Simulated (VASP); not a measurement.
# CoPdO2 (R-3m) in VASP: a series of runs

The runs below take CoPdO2 through single point, relaxation of the atoms, with PBE.

Program: VASP 6.6.1. These are calculated values, not measurements. Logs are shortened: lines on timing, memory, paths and dates and some standing lists are left out, and cuts for length are marked.

### 1 The cell of the first run

It takes space group R-3m (No. 166, trigonal). Conventional cell: a = 2.830 Å, b = 2.830 Å, c = 17.743 Å, α = 90.00°, β = 90.00°, γ = 120.00°. Co (site symmetry -3m) has 6 O at 1.90 Å within 2.5 Å. Within 2.6 Å of Pd (site symmetry -3m) lie 2 O at 2.00 Å. O (site symmetry 3m) has 3 Co at 1.90 Å and 1 Pd at 2.00 Å within 2.5 Å.

### 2 Single point, PBE

File INCAR:

```
PREC = Accurate ; ENCUT = 520
EDIFF = 1E-6 ; ISMEAR = 0
SIGMA = 0.05 ; LREAL = False
LASPH = True ; NELM = 100
ALGO = Normal ; ISIF = 2
LWAVE = False ; LCHARG = True
GGA = PE ; LELF = True
LVHAR = True ; NBANDS = 24
```

File KPOINTS:

```
Automatic mesh
0
Gamma
  12 12 12
```

File POSCAR:

```
CoPdO2
1.0
    1.4150000000      0.8169506309      5.9143333333
   -1.4150000000      0.8169506309      5.9143333333
    0.0000000000     -1.6339012618      5.9143333333
Co Pd O
1 1 2
Direct
    0.5000000000      0.5000000000      0.5000000000
    0.0000000000      0.0000000000      0.0000000000
    0.8874844249      0.8874844249      0.8874844249
    0.1125155751      0.1125155751      0.1125155751
```

Potentials or basis: VASP PAW PBE potentials, release 64 (Co, Pd, O).

On the command line:

```console
cat potpaw_PBE.64/Co/POTCAR potpaw_PBE.64/Pd/POTCAR potpaw_PBE.64/O/POTCAR > POTCAR
mpirun -np 1 vasp_std > vasp.out
```

OUTCAR:

```text
PREC = Accurate
   ENCUT = 520
   EDIFF = 1E-6
   ISMEAR = 0
   LREAL = False
   LASPH = True
   NELM = 100
   ISIF = 2
   GGA = PE

 ion  position               nearest neighbor table
   1  0.500  0.500  0.500-   4 1.90   3 1.90   4 1.90   4 1.90   3 1.90   3 1.90
   2  0.000  0.000  0.000-   3 2.00   4 2.00
   3  0.887  0.887  0.887-   1 1.90   1 1.90   1 1.90   2 2.00
   4  0.113  0.113  0.113-   1 1.90   1 1.90   1 1.90   2 2.00

  LATTYP: Found a trigonal (rhomboedric) cell.
 ALAT       =     6.1358758226
 COS(alpha) =     0.8936372024

  Lattice vectors:

 A1 = (   1.4150000000,   0.8169506309,   5.9143333333)
 A2 = (  -1.4150000000,   0.8169506309,   5.9143333333)
 A3 = (   0.0000000000,  -1.6339012618,   5.9143333333)

Analysis of symmetry for initial positions (statically):
=====================================================================
 Subroutine PRICEL returns:
 Original cell was already a primitive cell.

 Routine SETGRP: Setting up the symmetry group for a
 trigonal (rhombohedral) supercell.

 Subroutine GETGRP returns: Found 12 space group operations
 (whereof 12 operations were pure point group operations)
 out of a pool of 12 trial point group operations.

The static configuration has the point symmetry D_3d.

Analysis of symmetry for dynamics (positions and initial velocities):
=====================================================================
 Subroutine PRICEL returns:
 Original cell was already a primitive cell.

 Routine SETGRP: Setting up the symmetry group for a
 trigonal (rhombohedral) supercell.

 Subroutine GETGRP returns: Found 12 space group operations
 (whereof 12 operations were pure point group operations)
 out of a pool of 12 trial point group operations.

The dynamic configuration has the point symmetry D_3d.

 Subroutine INISYM returns: Found 12 space group operations
 (whereof 12 operations are pure point group operations),
 and found     1 'primitive' translations

----------------------------------------------------------------------------------------

                                     Primitive cell

  volume of cell :      41.0213

  direct lattice vectors                    reciprocal lattice vectors
     1.415000000  0.816950631  5.914333333     0.353356890  0.204010696  0.056360255
    -1.415000000  0.816950631  5.914333333    -0.353356890  0.204010696  0.056360255
     0.000000000 -1.633901262  5.914333333     0.000000000 -0.408021392  0.056360255

  length of vectors
     6.135875823  6.135875823  6.135875823     0.411895538  0.411895538  0.411895538

  position of ions in fractional coordinates (direct lattice)
     0.500000000  0.500000000  0.500000000
     0.000000000  0.000000000  0.000000000
     0.887484425  0.887484425  0.887484425
     0.112515575  0.112515575  0.112515575

  ion indices of the primitive-cell ions
   primitive index   ion index
                 1           1
                 2           2
                 3           3
                 4           4

----------------------------------------------------------------------------------------

 KPOINTS: Automatic mesh

Automatic generation of k-mesh.
 Grid dimensions read from file:
 generate k-points for:   12   12   12

 Generating k-lattice:

  Cartesian coordinates                     Fractional coordinates (reciprocal lattice)
     0.029446408  0.017000891  0.004696688     0.083333333  0.000000000  0.000000000
    -0.029446408  0.017000891  0.004696688     0.000000000  0.083333333  0.000000000
     0.000000000 -0.034001783  0.004696688     0.000000000  0.000000000  0.083333333

  Length of vectors
     0.034324628  0.034324628  0.034324628

  Shift w.r.t. Gamma in fractional coordinates (k-lattice)
     0.000000000  0.000000000  0.000000000

 Subroutine IBZKPT returns following result:
 ===========================================

 Found    189 irreducible k-points:

 Following reciprocal coordinates:
            Coordinates               Weight
  0.000000  0.000000  0.000000      1.000000
  0.083333 -0.000000 -0.000000      6.000000
  0.166667 -0.000000 -0.000000      6.000000
  0.250000 -0.000000 -0.000000      6.000000
  0.333333 -0.000000 -0.000000      6.000000
  0.416667 -0.000000 -0.000000      6.000000
[... 16 lines left out ...]
  0.500000  0.166667  0.000000     12.000000
 -0.416667  0.166667  0.000000     12.000000
 [... further k-points ...]
   k-points           NKPTS =    189   k-points in BZ     NKDIM =    189   number of bands    NBANDS=     24
   number of dos      NEDOS =    301   number of ions     NIONS =      4
   total plane-waves  NPLWV = 110592
   dimension x,y,z NGX =    48 NGY =   48 NGZ =   48
   dimension x,y,z NGXF=    96 NGYF=   96 NGZF=   96
   ions per type =               1   1   2
   NGX,Y,Z   is equivalent  to a cutoff of  13.01, 13.01, 13.01 a.u.
   NGXF,Y,Z  is equivalent  to a cutoff of  26.01, 26.01, 26.01 a.u.
 SYSTEM =  unknown system
   PREC   = accura    normal or accurate (medium, high low for compatibility)
   ISTART =      0    job   : 0-new  1-cont  2-samecut
   ICHARG =      2    charge: 1-file 2-atom 10-const
   ISPIN  =      1    spin polarized calculation?
   LNONCOLLINEAR =      F non collinear calculations
   LSORBIT =      F    spin-orbit coupling
   LASPH  =      T    aspherical Exc in radial PAW
   ENCUT  =  520.0 eV  38.22 Ry    6.18 a.u.  11.41 11.41 11.41*2*pi/ulx,y,z
   NELM   =    100;   NELMIN=  2; NELMDL= -5     # of ELM steps
   EDIFF  = 0.1E-05   stopping-criterion for ELM
   LREAL  =      F    real-space projection
   EDIFFG = 0.1E-04   stopping-criterion for IOM
   NSW    =      0    number of steps for IOM
   IBRION =     -1    ionic relax: 0-MD 1-quasi-New 2-CG
   NFREE  =      0    steps in history (QN), initial steepest desc. (CG)
   ISIF   =      2    stress and relaxation
   ISYM   =      2    0-nonsym 1-usesym 2-fastsym
   POTIM  = 0.5000    time-step for ionic-motion
   TEBEG  =    0.0;   TEEND  =   0.0 temperature during run
   PSTRESS=    0.0 pullay stress
   NELECT =      31.0000    total number of electrons
   NUPDOWN=      -1.0000    fix difference up-down
   EMIN   =  10.00;   EMAX   =-10.00  energy-range for DOS
   EFERMI =   0.00;   METHOD = LEGACY
   ISMEAR =     0;   SIGMA  =   0.05  broadening in eV -4-tet -1-fermi 0-gaus
   EFERMI_NEDOS =   21; number of points for ismear=-14 and -15
   IALGO  =     38    algorithm
   IMIX   =      4    mixing-type and parameters
     AMIX     =   0.40;   BMIX     =  1.00
     AMIX_MAG =   1.60;   BMIX_MAG =  1.00
  volume/ion in A,a.u.               =      10.26        69.21
  Fermi-wavevector in a.u.,A,eV,Ry     =   1.491165  2.817893 30.253538  2.223572
  Thomas-Fermi vector in A             =   2.603854
   LORBIT       =      0    0 simple, 1 ext, 2 COOP (PROOUT), +10 PAW based schemes
   GGA     = PE    functional components
   LHFCALC =     F    Hartree Fock is set to
   AEXX    =    0.0000 exact exchange contribution
   IVDW    =     0    specifies the selected vdW correction
   LEPSILON=     F    determine dielectric tensor
   LRPA    =     F    only Hartree local field effects (RPA)
 non-spin polarized calculation
 Gauss-broadening in eV      SIGMA  =   0.05
  energy-cutoff  :      520.00
  volume of cell :       41.02
 maximum number of plane-waves:      1122
 NGX is ok and might be reduce to    48
   NGX = 23   NGY = 23   NGZ = 23

 number of electron      31.0000004 magnetization

 Free energy of the ion-electron system (eV)
  ---------------------------------------------------
  ext. energy  EPLUGINS =         0.00000000
  ---------------------------------------------------
  free energy    TOTEN  =       -25.57209631 eV

  energy without entropy =      -25.56937633  energy(sigma->0) =      -25.57073632

 E-fermi :   8.0287     XC(G=0): -12.4928

 val. band max:        8.0153684323   @ k =  -0.3333   0.0833   0.0000
 cond. band min:       8.0320530064   @ k =   0.4167   0.0833   0.0000
 fundamental gap:      0.0166845741
 Fermi energy:         8.0287280267

 k-point     1 :       0.0000    0.0000    0.0000
  band No.  band energies     occupation
      1     -13.1138      2.00000
      2     -11.1990      2.00000
      3      -0.6916      2.00000
      4       1.7977      2.00000
      5       1.7977      2.00000
      6       2.7853      2.00000
[... 16 lines left out ...]
     23      25.2642      0.00000
     24      25.8984      0.00000

 k-point     2 :       0.0833   -0.0000   -0.0000
  band No.  band energies     occupation
      1     -13.0327      2.00000
      2     -11.1937      2.00000
      3      -0.6005      2.00000
      4       1.5953      2.00000
      5       1.8400      2.00000
      6       2.9256      2.00000
[... 16 lines left out ...]
     23      24.9744      0.00000
     24      25.0983      0.00000

 k-point     3 :       0.1667   -0.0000   -0.0000
  band No.  band energies     occupation
      1     -12.8020      2.00000
      2     -11.1817      2.00000
      3      -0.3486      2.00000
      4       1.2013      2.00000
      5       1.9564      2.00000
      6       3.0755      2.00000
[... 16 lines left out ...]
     23      23.5165      0.00000
     24      23.8946      0.00000

 k-point     4 :       0.2500   -0.0000   -0.0000
  band No.  band energies     occupation
      1     -12.4614      2.00000
      2     -11.1745      2.00000
      3      -0.0047      2.00000
      4       0.8483      2.00000
      5       2.1164      2.00000
      6       2.4312      2.00000
[... 16 lines left out ...]
     23      22.3026      0.00000
     24      22.6767      0.00000

 k-point     5 :       0.3333   -0.0000   -0.0000
  band No.  band energies     occupation
      1     -12.0758      2.00000
      2     -11.1903      2.00000
      3       0.2924      2.00000
      4       0.5634      2.00000
      5       1.8116      2.00000
      6       2.2765      2.00000
[... 451 lines left out ...]
 k-point    22 :       0.4167    0.1667   -0.0000
  band No.  band energies     occupation
      1     -11.9151      2.00000
      2     -11.2161      2.00000
      3       0.3719      2.00000
      4       0.8413      2.00000
      5       1.5896      2.00000
      6       2.2453      2.00000
[... 16 lines left out ...]
     23      21.4180      0.00000
     24      21.7228      0.00000

 k-point    23 :       0.5000    0.1667    0.0000
  band No.  band energies     occupation
      1     -11.6159      2.00000
      2     -11.2577      2.00000
      3       0.4904      2.00000
      4       0.5380      2.00000
      5       1.7061      2.00000
      6       2.2117      2.00000
[... 16 lines left out ...]
     23      21.1540      0.00000
     24      21.5709      0.00000

 k-point    24 :      -0.4167    0.1667    0.0000
  band No.  band energies     occupation
      1     -11.5021      2.00000
      2     -11.2711      2.00000
      3       0.3377      2.00000
      4       0.5786      2.00000
      5       1.7661      2.00000
      6       2.2081      2.00000
[... 16 lines left out ...]
     23      21.2877      0.00000
     24      21.6579      0.00000

 [... further k-points ...]
[... 5 lines left out ...]
  --------------------------------------------------------------------------------------
  -------------------------------------------------------------------------------------
  Total        1.5098575      1.5098575      1.6655843      0.0000000      0.0000000      0.0000000
  in kB       58.9708286     58.9708286     65.0530868      0.0000000      0.0000000      0.0000000
  external PRESSURE =      60.9982480 kB  Pullay stress =       0.0000000 kB

 VOLUME and BASIS-vectors are now :
 -----------------------------------------------------------------------------
  energy-cutoff  :      520.00
  volume of cell :       41.02
      direct lattice vectors                 reciprocal lattice vectors
     1.415000000  0.816950631  5.914333333     0.353356890  0.204010696  0.056360255
    -1.415000000  0.816950631  5.914333333    -0.353356890  0.204010696  0.056360255
     0.000000000 -1.633901262  5.914333333     0.000000000 -0.408021392  0.056360255

 POSITION                                       TOTAL-FORCE (eV/Angst)
 -----------------------------------------------------------------------------------
      0.00000      0.00000      8.87150         0.000000      0.000000     -0.000000
      0.00000      0.00000      0.00000         0.000000      0.000000     -0.000000
      0.00000      0.00000     15.74664         0.000000     -0.000000      0.050064
      0.00000      0.00000      1.99636         0.000000      0.000000     -0.050064
 -----------------------------------------------------------------------------------
    total drift:                               -0.000000     -0.000000      0.000000

  FREE ENERGIE OF THE ION-ELECTRON SYSTEM (eV)
  ---------------------------------------------------
  free  energy   TOTEN  =       -25.5720963133 eV

  energy  without entropy=      -25.5693763325  energy(sigma->0) =      -25.57073632
```

It took 10 min on 1 thread of AMD EPYC 9R45 (Zen 5), shared host; peak memory 0.43 GiB.

Results:

```yaml
Free_energy: -25.5721 eV
Pressure: 6.1 GPa
Largest_force: 0.050 eV/Å
```

Forces on the atoms (eV/Å):
```
Co   0.000  0.000  0.000
Pd   0.000  0.000  0.000
O    0.000  0.000  0.050
O    0.000  0.000 -0.050
```

Caveat: an odd number of electrons without spin polarisation forces a metal; a magnetic or distorted state may lie lower; the run has no spin polarisation; semilocal functionals often make such compounds metallic where correlation or magnetic order opens a gap, which also shifts bond lengths.

### 3 Relaxation of the atoms, PBE

File INCAR:

```
PREC = Accurate
ENCUT = 520
EDIFF = 1E-6
ISMEAR = 0
SIGMA = 0.05
LREAL = F
LASPH = T
NELM = 100
ALGO = Normal
ISIF = 2
LWAVE = F
LCHARG = F
GGA = PE
IBRION = 2
NSW = 80
EDIFFG = -0.003
```

File KPOINTS:

```
regular mesh
0
Gamma
  12 12 12
```

Changes to POSCAR since step 2:

```diff
@@ -10,3 +10,3 @@
     0.0000000000      0.0000000000      0.0000000000
-    0.8874844249      0.8874844249      0.8874844249
-    0.1125155751      0.1125155751      0.1125155751
+    0.8887000000      0.8887000000      0.8887000000
+    0.1113000000      0.1113000000      0.1113000000
```

Potentials or basis: VASP PAW PBE potentials, release 64 (Co, Pd, O).

On the command line:

```console
cat potpaw_PBE.64/Co/POTCAR potpaw_PBE.64/Pd/POTCAR potpaw_PBE.64/O/POTCAR > POTCAR
mpirun -np 1 vasp_std > vasp.out
```

Wall time 14 min (1 thread of AMD EPYC 9R45 (Zen 5), shared host); peak memory 0.42 GiB.

The run converged. Its results:

```
Free energy               : -25.5722 eV
Energy gained by relaxing : 2.7 meV/atom
Ionic steps               : 3
Pressure after relaxing   : 6.0 GPa
```

Stress tensor (GPa, compression positive):
```
5.76 0.00 0.00
0.00 5.76 0.00
0.00 0.00 6.59
```

Step by step:
```csv
step,energy change (eV),largest force (eV/Å),pressure (GPa)
1,0.0000,0.5395,5.54
2,-0.0096,0.1700,6.25
3,-0.0106,0.0003,6.04
```

Final structure:
```cif
data_structure
_symmetry_space_group_name_H-M 'P 1'
_symmetry_Int_Tables_number 1
_cell_length_a 6.1359
_cell_length_b 6.1359
_cell_length_c 6.1359
_cell_angle_alpha 26.666
_cell_angle_beta 26.666
_cell_angle_gamma 26.666
_cell_volume 41.02
loop_
_atom_site_label
_atom_site_type_symbol
_atom_site_fract_x
_atom_site_fract_y
_atom_site_fract_z
_atom_site_occupancy
Co1 Co 0.50000 0.50000 0.50000 1
Pd1 Pd 0.00000 0.00000 0.00000 1
O1 O 0.88759 0.88759 0.88759 1
O2 O 0.11241 0.11241 0.11241 1
```

Levels at points of the mesh, in eV from the Fermi level:
```csv
k point,band 13,band 14,band 15,band 16,band 17,band 18,band 19
"(0.00, 0.00, 0.00)",-1.83,-1.57,-1.57,-1.11,2.02,2.02,2.89
"(0.50, 0.00, 0.00)",-1.11,-0.84,-0.47,0.71,1.27,1.60,3.39
"(0.50, 0.50, 0.00)",-1.11,-0.90,-0.47,0.08,1.91,2.01,3.40
"(0.50, 0.50, 0.50)",-1.70,-0.89,-0.89,-0.62,1.72,1.72,4.07
```

Caveat: an odd number of electrons without spin polarisation forces a metal; a magnetic or distorted state may lie lower; the run has no spin polarisation; semilocal functionals often make such compounds metallic where correlation or magnetic order opens a gap, which also shifts bond lengths. Spin polarisation is off, so any magnetic state and its effect on volume and gap are missing.
